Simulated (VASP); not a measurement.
# Ti in VASP: a series of runs

Runs on Ti. Level: PBEsol. Tasks: single point.

Program: VASP 6.6.1. These are calculated values, not measurements. Logs are shortened: lines on timing, memory, paths and dates and some standing lists are left out, and cuts for length are marked.

### Step 1. The cell of the first run

The structure is hexagonal, space group P6/mmm (No. 191). The conventional cell has a = 4.567 Å, b = 4.567 Å, c = 2.826 Å, α = 90.00°, β = 90.00°, γ = 120.00°. Within 3.5 Å of Ti (site symmetry -6m2) lie 11 Ti at 2.64 to 2.99 Å. Within 3.7 Å of Ti (site symmetry 6/mmm) lie 14 Ti at 2.83 to 2.99 Å.

This isn't the form of Ti at room conditions, which is hcp.

### Step 2. Single point, PBEsol

Input file INCAR:

```
SYSTEM = Ti
ALGO = Normal
EDIFF = 1E-6
ENCUT = 500
GGA = PS
GGA_COMPAT = .False.
ISIF = 2
ISMEAR = 1
LASPH = .True.
LCHARG = .True.
LELF = .True.
LREAL = .False.
LVHAR = .True.
LWAVE = .False.
NBANDS = 25
NELM = 120
PREC = Accurate
SIGMA = 0.05
```

Input file KPOINTS:

```
k-points
0
Gamma
  8 8 12
  0 0 0
```

Input file POSCAR:

```
Ti
1.0
    4.5673748306      0.0000000000      0.0000000000
   -2.2836874153      3.9554626319      0.0000000000
    0.0000000000      0.0000000000      2.8262442700
Ti
3
Direct
    0.6666666667      0.3333333333      0.5000000000
    0.3333333333      0.6666666667      0.5000000000
    0.0000000000      0.0000000000      0.0000000000
```

Potentials or basis: VASP PAW PBE potentials, release 64 (Ti_sv).

On the command line:

```bash
> cat potpaw_PBE.64/Ti_sv/POTCAR > POTCAR
> mpirun -np 1 vasp_std > vasp.out
```

OUTCAR:

```text
SYSTEM = Ti
   EDIFF = 1E-6
   ENCUT = 500
   GGA = PS
   ISIF = 2
   ISMEAR = 1
   LASPH = .True.
   LREAL = .False.
   NELM = 120
   PREC = Accurate

 ion  position               nearest neighbor table
   1  0.667  0.333  0.500-   2 2.64   2 2.64   2 2.64
   2  0.333  0.667  0.500-   1 2.64   1 2.64   1 2.64
   3  0.000  0.000  0.000-

  LATTYP: Found a hexagonal cell.
 ALAT       =     4.5673748306
 C/A-ratio  =     0.6187896494

  Lattice vectors:

 A1 = (   4.5673748306,   0.0000000000,   0.0000000000)
 A2 = (  -2.2836874153,   3.9554626319,   0.0000000000)
 A3 = (   0.0000000000,   0.0000000000,   2.8262442700)

Analysis of symmetry for initial positions (statically):
=====================================================================
 Subroutine PRICEL returns:
 Original cell was already a primitive cell.

 Routine SETGRP: Setting up the symmetry group for a
 hexagonal supercell.

 Subroutine GETGRP returns: Found 24 space group operations
 (whereof 24 operations were pure point group operations)
 out of a pool of 24 trial point group operations.

The static configuration has the point symmetry D_6h.

Analysis of symmetry for dynamics (positions and initial velocities):
=====================================================================
 Subroutine PRICEL returns:
 Original cell was already a primitive cell.

 Routine SETGRP: Setting up the symmetry group for a
 hexagonal supercell.

 Subroutine GETGRP returns: Found 24 space group operations
 (whereof 24 operations were pure point group operations)
 out of a pool of 24 trial point group operations.

The dynamic configuration has the point symmetry D_6h.

 Subroutine INISYM returns: Found 24 space group operations
 (whereof 24 operations are pure point group operations),
 and found     1 'primitive' translations

----------------------------------------------------------------------------------------

                                     Primitive cell

  volume of cell :      51.0592

  direct lattice vectors                    reciprocal lattice vectors
     4.567374831  0.000000000  0.000000000     0.218944150  0.126407464  0.000000000
    -2.283687415  3.955462632  0.000000000     0.000000000  0.252814928  0.000000000
     0.000000000  0.000000000  2.826244270     0.000000000  0.000000000  0.353826458

  length of vectors
     4.567374831  4.567374831  2.826244270     0.252814928  0.252814928  0.353826458

  position of ions in fractional coordinates (direct lattice)
     0.666666667  0.333333333  0.500000000
     0.333333333  0.666666667  0.500000000
     0.000000000  0.000000000  0.000000000

  ion indices of the primitive-cell ions
   primitive index   ion index
                 1           1
                 2           2
                 3           3

----------------------------------------------------------------------------------------

 KPOINTS: k-points

Automatic generation of k-mesh.
 Grid dimensions read from file:
 generate k-points for:    8    8   12

 Generating k-lattice:

  Cartesian coordinates                     Fractional coordinates (reciprocal lattice)
     0.027368019  0.015800933  0.000000000     0.125000000 -0.000000000  0.000000000
     0.000000000  0.031601866  0.000000000     0.000000000  0.125000000  0.000000000
     0.000000000  0.000000000  0.029485538     0.000000000  0.000000000  0.083333333

  Length of vectors
     0.031601866  0.031601866  0.029485538

  Shift w.r.t. Gamma in fractional coordinates (k-lattice)
     0.000000000  0.000000000  0.000000000

 Subroutine IBZKPT returns following result:
 ===========================================

 Found     70 irreducible k-points:

 Following reciprocal coordinates:
            Coordinates               Weight
  0.000000  0.000000  0.000000      1.000000
  0.125000  0.000000  0.000000      6.000000
  0.250000  0.000000  0.000000      6.000000
  0.375000  0.000000  0.000000      6.000000
  0.500000  0.000000  0.000000      3.000000
  0.125000  0.125000  0.000000      6.000000
[... 16 lines left out ...]
  0.250000  0.000000  0.166667     12.000000
  0.375000  0.000000  0.166667     12.000000
 [... further k-points ...]
   k-points           NKPTS =     70   k-points in BZ     NKDIM =     70   number of bands    NBANDS=     25
   number of dos      NEDOS =    301   number of ions     NIONS =      3
   total plane-waves  NPLWV =  31104
   dimension x,y,z NGX =    36 NGY =   36 NGZ =   24
   dimension x,y,z NGXF=    72 NGYF=   72 NGZF=   48
   ions per type =               3
   NGX,Y,Z   is equivalent  to a cutoff of  13.10, 13.10, 14.12 a.u.
   NGXF,Y,Z  is equivalent  to a cutoff of  26.21, 26.21, 28.23 a.u.
 SYSTEM =  Ti
   PREC   = accura    normal or accurate (medium, high low for compatibility)
   ISTART =      0    job   : 0-new  1-cont  2-samecut
   ICHARG =      2    charge: 1-file 2-atom 10-const
   ISPIN  =      1    spin polarized calculation?
   LNONCOLLINEAR =      F non collinear calculations
   LSORBIT =      F    spin-orbit coupling
   LASPH  =      T    aspherical Exc in radial PAW
   ENCUT  =  500.0 eV  36.75 Ry    6.06 a.u.   8.33  8.33  5.15*2*pi/ulx,y,z
   NELM   =    120;   NELMIN=  2; NELMDL= -5     # of ELM steps
   EDIFF  = 0.1E-05   stopping-criterion for ELM
   LREAL  =      F    real-space projection
   EDIFFG = 0.1E-04   stopping-criterion for IOM
   NSW    =      0    number of steps for IOM
   IBRION =     -1    ionic relax: 0-MD 1-quasi-New 2-CG
   NFREE  =      0    steps in history (QN), initial steepest desc. (CG)
   ISIF   =      2    stress and relaxation
   ISYM   =      2    0-nonsym 1-usesym 2-fastsym
   POTIM  = 0.5000    time-step for ionic-motion
   TEBEG  =    0.0;   TEEND  =   0.0 temperature during run
   PSTRESS=    0.0 pullay stress
   NELECT =      36.0000    total number of electrons
   NUPDOWN=      -1.0000    fix difference up-down
   EMIN   =  10.00;   EMAX   =-10.00  energy-range for DOS
   EFERMI =   0.00;   METHOD = LEGACY
   ISMEAR =     1;   SIGMA  =   0.05  broadening in eV -4-tet -1-fermi 0-gaus
   EFERMI_NEDOS =   21; number of points for ismear=-14 and -15
   IALGO  =     38    algorithm
   IMIX   =      4    mixing-type and parameters
     AMIX     =   0.40;   BMIX     =  1.00
     AMIX_MAG =   1.60;   BMIX_MAG =  1.00
  volume/ion in A,a.u.               =      17.02       114.85
  Fermi-wavevector in a.u.,A,eV,Ry     =   1.457084  2.753489 28.886426  2.123092
  Thomas-Fermi vector in A             =   2.573926
   LORBIT       =      0    0 simple, 1 ext, 2 COOP (PROOUT), +10 PAW based schemes
   GGA     = PS    functional components
   LHFCALC =     F    Hartree Fock is set to
   AEXX    =    0.0000 exact exchange contribution
   IVDW    =     0    specifies the selected vdW correction
   LEPSILON=     F    determine dielectric tensor
   LRPA    =     F    only Hartree local field effects (RPA)
 non-spin polarized calculation
 Methfessel and Paxton  Order N= 1 SIGMA  =   0.05
  energy-cutoff  :      500.00
  volume of cell :       51.06
 maximum number of plane-waves:      1313
 NGX is ok and might be reduce to    36

 number of electron      35.9999989 magnetization

 Free energy of the ion-electron system (eV)
  ---------------------------------------------------
  ext. energy  EPLUGINS =         0.00000000
  ---------------------------------------------------
  free energy    TOTEN  =       -25.03737920 eV

  energy without entropy =      -25.03787140  energy(sigma->0) =      -25.03754327

 E-fermi :   8.3192     XC(G=0): -11.7329

 val. band max:        8.3173936885   @ k =   0.3750   0.0000   0.0000
 cond. band min:       8.3200768244   @ k =   0.2500   0.2500   0.0000
 fundamental gap:      0.0026831358
 Fermi energy:         8.3192476094

 k-point     1 :       0.0000    0.0000    0.0000
  band No.  band energies     occupation
      1     -48.3538      2.00000
      2     -48.0730      2.00000
      3     -47.9020      2.00000
      4     -24.7705      2.00000
      5     -24.7705      2.00000
      6     -24.6457      2.00000
[... 17 lines left out ...]
     24      10.1335      0.00000
     25      10.2295      0.00000

 k-point     2 :       0.1250    0.0000    0.0000
  band No.  band energies     occupation
      1     -48.3518      2.00000
      2     -48.0690      2.00000
      3     -47.9084      2.00000
      4     -24.8115      2.00000
      5     -24.7991      2.00000
      6     -24.6040      2.00000
[... 17 lines left out ...]
     24       9.8898      0.00000
     25      10.5844      0.00000

 k-point     3 :       0.2500    0.0000    0.0000
  band No.  band energies     occupation
      1     -48.3470      2.00000
      2     -48.0567      2.00000
      3     -47.9259      2.00000
      4     -24.8724      2.00000
      5     -24.8098      2.00000
      6     -24.5415      2.00000
[... 17 lines left out ...]
     24      10.0905      0.00000
     25      10.9367      0.00000

 k-point     4 :       0.3750    0.0000    0.0000
  band No.  band energies     occupation
      1     -48.3425      2.00000
      2     -48.0385      2.00000
      3     -47.9493      2.00000
      4     -24.9158      2.00000
      5     -24.7757      2.00000
      6     -24.4964      2.00000
[... 17 lines left out ...]
     24      10.5762      0.00000
     25      10.7997      0.00000
[... 477 lines left out ...]
 k-point    22 :       0.1250    0.0000    0.1667
  band No.  band energies     occupation
      1     -48.3350      2.00000
      2     -48.0573      2.00000
      3     -47.8947      2.00000
      4     -24.7807      2.00000
      5     -24.7726      2.00000
      6     -24.5958      2.00000
[... 17 lines left out ...]
     24       9.8718      0.00000
     25      10.8144      0.00000

 k-point    23 :       0.2500    0.0000    0.1667
  band No.  band energies     occupation
      1     -48.3313      2.00000
      2     -48.0440      2.00000
      3     -47.9122      2.00000
      4     -24.8346      2.00000
      5     -24.7876      2.00000
      6     -24.5447      2.00000
[... 17 lines left out ...]
     24      10.0392      0.00000
     25      11.1437      0.00000

 k-point    24 :       0.3750    0.0000    0.1667
  band No.  band energies     occupation
      1     -48.3278      2.00000
      2     -48.0246      2.00000
      3     -47.9356      2.00000
      4     -24.8737      2.00000
      5     -24.7653      2.00000
      6     -24.5393      2.00000
[... 17 lines left out ...]
     24      10.4529      0.00000
     25      10.8075      0.00000

 [... further k-points ...]

------------------------ aborting loop because EDIFF is reached ----------------------------------------

  FORCE on cell =-STRESS in cart. coord.  units (eV):
  Direction    XX          YY          ZZ          XY          YZ          ZX
  --------------------------------------------------------------------------------------
  -------------------------------------------------------------------------------------
  Total       -1.2260612     -1.2260612     -1.2857347      0.0000000      0.0000000     -0.0000000
  in kB      -38.4723842    -38.4723842    -40.3448681      0.0000000      0.0000000     -0.0000000
  external PRESSURE =     -39.0965455 kB  Pullay stress =       0.0000000 kB

 VOLUME and BASIS-vectors are now :
 -----------------------------------------------------------------------------
  energy-cutoff  :      500.00
  volume of cell :       51.06
      direct lattice vectors                 reciprocal lattice vectors
     4.567374831  0.000000000  0.000000000     0.218944150  0.126407464  0.000000000
    -2.283687415  3.955462632  0.000000000     0.000000000  0.252814928  0.000000000
     0.000000000  0.000000000  2.826244270     0.000000000  0.000000000  0.353826458

 POSITION                                       TOTAL-FORCE (eV/Angst)
 -----------------------------------------------------------------------------------
      2.28369      1.31849      1.41312         0.000000      0.000000      0.000000
     -0.00000      2.63698      1.41312        -0.000000      0.000000     -0.000000
      0.00000      0.00000      0.00000        -0.000000      0.000000      0.000000
 -----------------------------------------------------------------------------------
    total drift:                                0.000000      0.000000     -0.000000

  FREE ENERGIE OF THE ION-ELECTRON SYSTEM (eV)
  ---------------------------------------------------
  free  energy   TOTEN  =       -25.0373792025 eV

  energy  without entropy=      -25.0378714001  energy(sigma->0) =      -25.03754327
```

It took 97 s on 1 thread of Intel Xeon 8481C, shared host; peak memory 0.21 GiB.

What came out:

```
Free energy            : -25.0374 eV
Pressure               : -3.9 GPa
Band gap on the k mesh : zero (bands 18 and 19 overlap by 0.33 eV)
```

Stress tensor (GPa, compression positive):
```
-3.85  0.00  0.00
 0.00 -3.85  0.00
 0.00  0.00 -4.03
```

Caveat: the cell stands under tension; the PAW data sets were made with another functional, which shifts forces and pressure a little.

### Step 3. Single point, PBEsol

Input file INCAR:

```
SYSTEM = Ti
PREC = Accurate
ENCUT = 500
EDIFF = 1E-6
ISMEAR = 1
SIGMA = 0.05
LREAL = .FALSE.
LASPH = .TRUE.
NELM = 120
ALGO = Normal
ISIF = 2
LWAVE = .FALSE.
LCHARG = .FALSE.
GGA = PS
NBANDS = 25
GGA_COMPAT = .FALSE.
```

Input file KPOINTS:

```
Automatic mesh
0
G
  8 8 12
  0 0 0
```

POSCAR, as its differences from that of step 2:

```diff
@@ -8,3 +8,3 @@
 Direct
-    0.6666666667      0.3333333333      0.5000000000
+    0.6666666667      0.3333333333      0.5035382646
     0.3333333333      0.6666666667      0.5000000000
```

Potentials or basis: VASP PAW PBE potentials, release 64 (Ti_sv).

On the command line:

```bash
> cat potpaw_PBE.64/Ti_sv/POTCAR > POTCAR
> mpirun -np 1 vasp_std > vasp.out
```

Wall time 2.3 min (1 thread of Intel Xeon 8481C, shared host); peak memory 0.23 GiB.

Results (log left out):

- Free energy: -25.0372 eV
- Pressure: -4.0 GPa
- Largest force: 0.030 eV/Å
- Band gap on the k mesh: zero (bands 18 and 19 overlap by 0.33 eV)

Forces in eV/Å, atoms in the order of the input:
```
Ti   0.000  0.000 -0.030
Ti   0.000  0.000  0.002
Ti   0.000  0.000  0.028
```

Stress tensor (GPa, compression positive):
```
-3.91  0.00  0.00
 0.00 -3.91  0.00
 0.00  0.00 -4.09
```

Levels at points of the mesh, in eV from the Fermi level:
```csv
k point,band 15,band 16,band 17,band 18,band 19,band 20,band 21,band 22
"(0.00, 0.00, 0.00)",-0.72,-0.72,-0.62,-0.62,-0.04,0.66,1.28,1.28
"(0.50, 0.00, 0.00)",-2.65,-0.43,-0.42,-0.36,0.04,0.52,1.02,1.13
"(0.00, 0.00, 0.50)",-2.11,-1.74,-1.64,-1.64,1.05,1.05,1.24,1.24
"(0.50, 0.00, 0.50)",-1.71,-1.19,-0.69,-0.65,0.34,0.79,0.93,1.03
```

Caveat: the cell stands under tension; the PAW data sets were made with another functional, which shifts forces and pressure a little.

### Step 4. Single point, PBEsol

Input file INCAR:

```
  ALGO = Normal
  EDIFF = 1E-6
  ENCUT = 500
  GGA = PS
  GGA_COMPAT = F
  ISIF = 2
  ISMEAR = 1
  LASPH = T
  LCHARG = F
  LREAL = F
  LWAVE = F
  NBANDS = 25
  NELM = 120
  PREC = Accurate
  SIGMA = 0.05
```

Input file KPOINTS:

```
k-points
0
Gamma
  8 8 12
```

POSCAR, as its differences from that of step 3:

```diff
@@ -8,3 +8,3 @@
 Direct
-    0.6666666667      0.3333333333      0.5035382646
+    0.6666666667      0.3333333333      0.4964617354
     0.3333333333      0.6666666667      0.5000000000
```

On the command line:

```bash
> cat potpaw_PBE.64/Ti_sv/POTCAR > POTCAR
> mpirun -np 1 vasp_std > vasp.out
```

It took 2 min on 1 thread of Intel Xeon 8481C, shared host; peak memory 0.23 GiB.

The run converged. Its results:

```
Free energy            : -25.0372 eV
Pressure               : -4.0 GPa
Largest force          : 0.030 eV/Å
Band gap on the k mesh : zero (bands 18 and 19 overlap by 0.33 eV)
```

Forces on the atoms (eV/Å):
```
Ti   0.000  0.000  0.030
Ti   0.000  0.000 -0.002
Ti   0.000  0.000 -0.028
```

Stress tensor (GPa, compression positive):
```
-3.91  0.00  0.00
 0.00 -3.91  0.00
 0.00  0.00 -4.10
```

Levels at points of the mesh, in eV from the Fermi level:
```csv
k point,band 16,band 17,band 18,band 19,band 20,band 21
"(0.00, 0.00, 0.00)",-0.72,-0.62,-0.62,-0.04,0.66,1.28
"(0.50, 0.00, 0.00)",-0.43,-0.42,-0.36,0.04,0.52,1.02
"(0.00, 0.00, 0.50)",-1.74,-1.64,-1.64,1.05,1.05,1.24
"(0.50, 0.00, 0.50)",-1.19,-0.69,-0.65,0.34,0.79,0.93
```

Caveat: the cell stands under tension; the PAW data sets were made with another functional, which shifts forces and pressure a little.

### Step 5. Overview

```tsv
cell	gap on the mesh (eV)	pressure (GPa)	largest force (eV/Å)
as given, atomic positions A	none	-3.9	-
as given, atomic positions B	none	-4.0	0.03
as given, atomic positions C	none	-4.0	0.03
```

Alike in all rows: task single point; level PBEsol; potentials or basis VASP PAW PBE potentials, release 64 (Ti_sv); no spin polarisation; k mesh 8 × 8 × 12; cutoff (eV) 500; smearing methfessel-paxton 0.05 eV.

Caveats: the cell stands under tension; the PAW data sets were made with another functional, which shifts forces and pressure a little.

Total energies depend on the potentials used, so only differences within one code and one set of settings carry meaning.
